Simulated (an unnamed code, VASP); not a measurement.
# One calculation of KI, two programs

POSCAR

```
KI
1.0
    0.0000000000      3.5442850250      3.5442850250
    3.5442850250      0.0000000000      3.5442850250
    3.5442850250      3.5442850250      0.0000000000
K I
1 1
Direct
    0.0000000000      0.0000000000      0.0000000000
    0.5000000000      0.5000000000      0.5000000000
```

Contents of INCAR.step1:

```
SYSTEM = KI
ALGO = Normal
EDIFF = 1E-5
ENCUT = 520
GGA = PE
ISIF = 2
ISMEAR = 0
LASPH = .True.
LCHARG = .False.
LREAL = .False.
LWAVE = .True.
NBANDS = 15
NELM = 60
PREC = Accurate
SIGMA = 0.01
```

Contents of INCAR.step2:

```
SYSTEM = KI
ALGO = Normal
EDIFF = 1E-6
ENCUT = 520
GGA = PE
HFSCREEN = 0.2079
ISIF = 2
ISMEAR = 0
ISTART = 1
LASPH = .True.
LCHARG = .False.
LHFCALC = .True.
LREAL = .False.
LWAVE = .False.
NBANDS = 15
NELM = 60
PREC = Accurate
PRECFOCK = Normal
SIGMA = 0.01
```

Contents of KPOINTS:

```
k-points
0
Gamma
  4 4 4
  0 0 0
```

Input for the unnamed code:

```yaml
crystal:
  lattice:
    - [0.0, 3.544285025, 3.544285025]
    - [3.544285025, 0.0, 3.544285025]
    - [3.544285025, 3.544285025, 0.0]
  atoms:
    - { symbol: K, position: [0.0, 0.0, 0.0] }
    - { symbol: I, position: [0.5, 0.5, 0.5] }
kpoints:
  mp_grid: { grid: [4, 4, 4] }
hamiltonian:
  xc: hse06
scf:
  occupations: { method: fixed }
  n_extra_bands: 4
output:
  forces: true
  stress: true
  eigenvalues: true
```

Alike in both runs: task single point; functional HSE06; k mesh 4 × 4 × 4; no spin polarisation.

|  | VASP | unnamed code |
| --- | --- | --- |
| version | VASP 6.6.1 | unnamed code |
| potentials or method | VASP PAW PBE potentials, release 64 (K_sv, I) | plane waves, PAW |
| plane-wave cutoff (eV) | 520 | 420 |
| occupations | gaussian, width 0.01 eV | fixed |
| valence electrons in the cell | 16 | 26 |

The unnamed code gave:

```
gap on the k mesh at the Fermi level (eV) : 4.94
pressure (GPa)                            : 0.3
```

Task: What did VASP give for the same quantities?

Result: gap on the k mesh at the Fermi level (eV): 4.93; pressure (GPa): 0.3.

VASP's potentials hold 16 valence electrons a cell and the unnamed code's 26, so a difference there can come from the potentials and not from the codes. The unnamed code's warnings: stress exchange threshold loose, stress scf threshold loose.

Spin-orbit coupling is off throughout.

Cost of the runs:

- unnamed code: 26 s of wall time on 4 threads (processor not recorded), started by `dft run input.yaml --threads 4 --pin off --max-ram 3686MiB --backend cpu --events-out ev --progress --plain --runs-dir out`.

Each run was timed once on a shared host, so it is rough. A run may also have computed things that aren't shown. The unnamed code was a development build. These times show the scale of the cost.
